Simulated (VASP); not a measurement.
TaVN2: single point with PBE

TaVN2:

```
CELL_PARAMETERS angstrom
3.04888 0.00000 0.00000
0.00000 3.04888 0.00000
0.00000 0.00000 4.28620
ATOMIC_POSITIONS crystal
Ta 0.00000 0.00000 0.00000
V 0.50000 0.50000 0.50000
N 0.00000 0.00000 0.50000
N 0.50000 0.50000 0.00000
```

```yaml
Program: VASP 6.6.1
Task: single point
Functional: PBE
Potentials_or_basis: VASP PAW PBE potentials, release 64 (Ta_pv, V_sv, N)
Cutoff: 520 eV
k_mesh: 16 × 16 × 12
Occupations: gaussian, width 0.1 eV
Spin: collinear spin, ferromagnetic start
Starting_moments: "[0.0, 1.06, 0.0, 0.0] μB"
Dipole_correction: no
Further_INCAR_settings: ALGO = Normal; EDIFF = 1e-06; NBANDS = 29
```

```yaml
Pressure: -1.6 GPa
Band_gap_on_the_k_mesh: zero (filled and empty bands overlap)
Net_moment: 0.00 μB per cell
Valence_electrons_inside_the_program's_atomic_spheres: Ta 8.95; V 11.55; N 3.73, 3.78
```

Stress tensor (GPa, compression positive):
```
-1.94  0.00  0.00
 0.00 -1.94  0.00
 0.00  0.00 -0.85
```

Levels at points of the mesh, in eV from the Fermi level:
Spin up:
| k point | band 14 | band 15 | band 16 | band 17 | band 18 | band 19 | band 20 | band 21 |
| --- | --- | --- | --- | --- | --- | --- | --- | --- |
| (0.00, 0.00, 0.00) | -2.92 | -2.92 | -2.90 | -1.59 | -1.59 | -1.52 | -0.29 | -0.15 |
| (0.50, 0.00, 0.00) | -5.48 | -5.21 | -0.22 | 0.48 | 0.53 | 0.98 | 1.48 | 1.51 |
| (0.50, 0.50, 0.00) | -4.36 | -4.04 | -4.04 | -3.55 | 0.64 | 0.98 | 1.13 | 2.03 |
| (0.00, 0.00, 0.50) | -4.18 | -4.18 | -4.00 | -2.53 | -0.04 | 0.56 | 0.56 | 1.35 |
| (0.50, 0.00, 0.50) | -5.94 | -5.94 | 0.49 | 0.59 | 0.77 | 2.20 | 2.42 | 2.74 |
| (0.50, 0.50, 0.50) | -5.93 | -5.93 | -0.21 | -0.21 | 0.73 | 0.73 | 0.99 | 1.57 |
Spin down:
| k point | band 15 | band 16 | band 17 | band 18 | band 19 | band 20 |
| --- | --- | --- | --- | --- | --- | --- |
| (0.00, 0.00, 0.00) | -2.92 | -2.90 | -1.58 | -1.58 | -1.52 | -0.29 |
| (0.50, 0.00, 0.00) | -5.21 | -0.22 | 0.48 | 0.54 | 0.98 | 1.48 |
| (0.50, 0.50, 0.00) | -4.04 | -4.04 | -3.55 | 0.64 | 0.99 | 1.13 |
| (0.00, 0.00, 0.50) | -4.18 | -4.00 | -2.53 | -0.04 | 0.56 | 0.56 |
| (0.50, 0.00, 0.50) | -5.94 | 0.49 | 0.60 | 0.77 | 2.20 | 2.42 |
| (0.50, 0.50, 0.50) | -5.93 | -0.21 | -0.21 | 0.73 | 0.73 | 0.99 |

It took 13 min on 1 thread of Oxide Virtual Turin-like Processor (shared host), peak memory 0.58 GiB.

Caveat: the moments typed at the start vanished in this run; spin-orbit coupling is left out, which moves the levels of the heavy elements. With open d or f shells a metallic result of PBE can be an artefact of self-interaction; +U or a hybrid may open a gap.
